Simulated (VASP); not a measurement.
Write the native input for VASP 6.6.1 that does the following.

```
Task                               : single point
Functional                         : r2SCANh
Potentials or basis                : VASP PAW PBE potentials, release 64 (Mg, S)
Cutoff                             : 520 eV
k mesh                             : 6 × 6 × 6
Occupations                        : gaussian, width 0.01 eV
Spin                               : no spin polarisation
Dipole correction                  : no
Grid for exact exchange (PRECFOCK) : Normal
Further INCAR settings             : ALGO = Normal; EDIFF = 1e-06; NBANDS = 11
Share of exact exchange            : 0.1
```

Crystal: MgS.

```
Mg S
1.0
     0.00000    2.60152    2.60152
     2.60152    0.00000    2.60152
     2.60152    2.60152    0.00000
Mg S
1 1
Direct
  0.00000 0.00000 0.00000
  0.50000 0.50000 0.50000
```

The input as run:

POSCAR

```
MgS
1.0
    0.0000000000      2.6015177399      2.6015177399
    2.6015177399      0.0000000000      2.6015177399
    2.6015177399      2.6015177399      0.0000000000
Mg S
1 1
Direct
    0.0000000000      0.0000000000      0.0000000000
    0.5000000000      0.5000000000      0.5000000000
```

INCAR.step1

```
SYSTEM = MgS
ALGO     = Normal         ! electronic algorithm
EDIFF    = 1E-5           ! SCF threshold, eV
ENCUT    = 520            ! plane-wave cutoff, eV
GGA      = PE             ! functional
ISIF     = 2              ! what is computed and relaxed
ISMEAR   = 0              ! smearing method
LASPH    = .True.         ! aspherical terms in the spheres
LREAL    = .False.        ! projectors in reciprocal space
LWAVE    = .True.         ! write WAVECAR
NBANDS   = 11             ! bands
NELM     = 80             ! most SCF steps
PREC     = Accurate       ! precision mode
SIGMA    = 0.01           ! smearing width, eV
```

INCAR.step2

```
SYSTEM = MgS
AEXX     = 0.1            ! exact-exchange fraction
ALGO     = Normal         ! electronic algorithm
EDIFF    = 1E-6           ! SCF threshold, eV
ENCUT    = 520            ! plane-wave cutoff, eV
ISIF     = 2              ! what is computed and relaxed
ISMEAR   = 0              ! smearing method
ISTART   = 1            
LASPH    = .True.         ! aspherical terms in the spheres
LCHARG   = .True.         ! write CHGCAR
LELF     = .True.         ! ELF
LHFCALC  = .True.         ! exact exchange
LMIXTAU  = .True.       
LREAL    = .False.        ! projectors in reciprocal space
LVHAR    = .True.       
LWAVE    = .False.        ! write WAVECAR
METAGGA  = R2SCAN         ! meta-GGA
NBANDS   = 11             ! bands
NELM     = 80             ! most SCF steps
PREC     = Accurate       ! precision mode
PRECFOCK = Normal       
SIGMA    = 0.01           ! smearing width, eV
```

KPOINTS

```
k-points
0
Gamma
  6 6 6
  0 0 0
```

Potentials or basis: VASP PAW PBE potentials, release 64 (Mg, S).

Run with:

```console
$ cat potpaw_PBE.64/Mg/POTCAR potpaw_PBE.64/S/POTCAR > POTCAR
$ cp INCAR.step1 INCAR
$ mpirun -np 1 vasp_std > vasp.out
$ cp INCAR.step2 INCAR
$ mpirun -np 1 vasp_std > vasp.out
```

It gave:

```json
{"Pressure": "-0.8 GPa", "Band gap on the k mesh": "4.02 eV (least direct gap 5.19 eV)"}
```

Caveat: the PAW data sets were made with another functional, which shifts forces and pressure a little.

It took 15 min on 1 thread of Intel(R) Xeon(R) Platinum 8375C CPU @ 2.90GHz (Ice Lake) (shared host), peak memory 0.18 GiB.
